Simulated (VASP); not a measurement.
The system is AgI.

```
I Ag
1.0
     0.00000    3.17043    3.17043
     3.17043    0.00000    3.17043
     3.17043    3.17043    0.00000
I Ag
1 1
Cartesian
  4.7556 4.7556 4.7556
  0.0000 0.0000 0.0000
```

This cell differs from its parent crystal: volume scaled by 0.94.

Base run:

```yaml
Program: VASP 6.6.1
Functional: PBE
Potentials_or_basis: VASP PAW PBE potentials, release 64 (I, Ag)
Cutoff: 500 eV
k_mesh: 7 × 7 × 7
Occupations: fermi-dirac, width 0.05 eV
Spin: no spin polarisation
```

Its results: band gap on the k mesh 1.34 eV, direct; pressure 4.9 GPa.

Task: The run is repeated on the same cell with these changes: functional from PBE to LDA; potentials or basis from VASP PAW PBE potentials, release 64 (I, Ag) to VASP PAW LDA potentials, release 64 (I, Ag). What comes out?

Result: Band gap on the k mesh 1.09 eV, direct; pressure 0.2 GPa.

Caveats: spin-orbit coupling is left out, which moves the levels of the heavy elements.

Wall-clock times with 2 atoms in the input: LDA single point, 21 s on one MPI rank of Intel Xeon Platinum 8375C (Ice Lake); PBE single point, 29 s on one MPI rank of Intel Xeon 8259CL. Each time covers all that its run computed. The hosts were shared, so the times are rough.
